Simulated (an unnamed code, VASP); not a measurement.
## Two plane-wave programs on Hg

```
Hg
1.0
    14.00000    0.00000    0.00000
     0.00000   14.40000    0.00000
     0.00000    0.00000   14.80000
Hg
1
Direct
  0.50000 0.50000 0.50000
```

Alike in both runs: task single point; functional r2SCAN; k mesh 1 × 1 × 1; occupations fermi-dirac, width 0.01 eV; collinear spin.

|  | VASP | unnamed code |
| --- | --- | --- |
| version | VASP 6.6.1 | unnamed code |
| potentials or method | VASP PAW PBE potentials, release 64 (Hg) | plane waves (500 eV) with PAW, scalar-relativistic |
| plane-wave cutoff (eV) | 520 | 500 |
| valence electrons in the cell | 12 | 20 |

```tsv
	VASP	unnamed code	unnamed code less VASP
gap on the k mesh at the Fermi level (eV)	6.44	6.42	-0.020
net moment per atom (μB)	0.00	0.00	0.000
```

VASP's potentials were made for PBE, not for r2SCAN. With one functional, cell and mesh, what is left measures potentials, basis and numerics. VASP's potentials hold 12 valence electrons a cell and the unnamed code's 20, so a difference there can come from the potentials and not from the codes. The unnamed code's warnings: seeded moment not kept, stability check not made, xc potential rough in thin density.

Neither program's run includes spin-orbit coupling.

Run times:

- unnamed code: 6.4 min of wall time on 4 threads of an Arm Neoverse V1, started by `dft run input.yaml --threads 4 --pin off --max-ram 8192MiB --backend cpu --events-out ev --progress --plain --runs-dir out`.

Each run was timed once on a shared host, so it is rough. A run may also have computed things that aren't shown. The unnamed code was a development build. These times show the scale of the cost.
